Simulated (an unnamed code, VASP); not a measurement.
## CdAu in VASP and in the unnamed code

Contents of INCAR:

```
SYSTEM = CdAu
ALGO = Normal ; EDIFF = 1E-7
EDIFFG = -0.005 ; ENCUT = 500
GGA_COMPAT = .False. ; IBRION = 2
ISIF = 3 ; ISMEAR = 0
LASPH = .True. ; LCHARG = .False.
LREAL = .False. ; LWAVE = .False.
NELM = 120 ; NELMIN = 4
NSW = 70 ; PREC = Accurate
SIGMA = 0.1
```

KPOINTS

```
k-points
0
Gamma
  12 12 12
  0 0 0
```

Contents of POSCAR:

```
CdAu
1.0
    3.3882489956      0.0000000000      0.0000000000
    0.0000000000      3.3882489956      0.0000000000
    0.0000000000      0.0000000000      3.3882489956
Cd Au
1 1
Direct
    0.5000000000      0.5000000000      0.5000000000
    0.0000000000      0.0000000000      0.0000000000
```

Input for the unnamed code:

```yaml
crystal:
  lattice:
    - [3.3882489956, 0.0, 0.0]
    - [0.0, 3.3882489956, 0.0]
    - [0.0, 0.0, 3.3882489956]
  atoms:
    - { symbol: Cd, position: [0.5, 0.5, 0.5] }
    - { symbol: Au, position: [0.0, 0.0, 0.0] }
basis:
  ecutwfc: 420
kpoints:
  mp_grid: { grid: [12, 12, 12] }
hamiltonian:
  xc: lda
scf:
  occupations: { method: gaussian, width: 0.1 }
output:
  forces: true
  stress: true
  eigenvalues: true
relax:
  adjacent_minimum: "off"
  f_tol: 0.005
  max_steps: 50
  cell: { stress_tol: 0.05 }
```

Alike in both runs: task relaxation of cell and atoms; functional LDA; k mesh 12 × 12 × 12; occupations gaussian, width 0.1 eV; no spin polarisation.

|  | VASP | unnamed code |
| --- | --- | --- |
| version | VASP 6.6.1 | unnamed code |
| potentials or method | VASP PAW LDA potentials, release 64 (Cd, Au) | scalar-relativistic, plane waves, PAW |
| plane-wave cutoff (eV) | 500 | 420 |
| valence electrons in the cell | 23 | 39 |

The unnamed code gave:

```
gap on the k mesh at the Fermi level, each at its own relaxed structure (eV)  : none
relaxed volume (Å³/atom)                                                      : 17.65
relaxed length of the cell vector where the two differ most in proportion (Å) : 3.280
```

Task: Estimate VASP's values.

Result: gap on the k mesh at the Fermi level, each at its own relaxed structure (eV): none; relaxed volume (Å³/atom): 17.79; relaxed length of the cell vector where the two differ most in proportion (Å): 3.289.

LDA's correlation is that of Perdew and Zunger in VASP and of Perdew and Wang (1992) in the unnamed code. A gap of «none» marks a metal or a gap that the smearing closes. VASP's potentials hold 23 valence electrons a cell and the unnamed code's 39, so a difference there can come from the potentials and not from the codes.

Spin-orbit coupling is off throughout.

Cost of the runs:

- unnamed code: 11 s of wall time on 1 thread of an Intel Xeon Platinum 8559C (Emerald Rapids), started by `dft run input.yaml --threads 1 --pin off --max-ram 2560MiB --backend cpu --events-out ev --progress --plain --runs-dir out`.

Each time is that of a single run on a shared host, so it is rough. The unnamed code's time covers its whole relaxation, of 6 steps. The unnamed code was a development build.
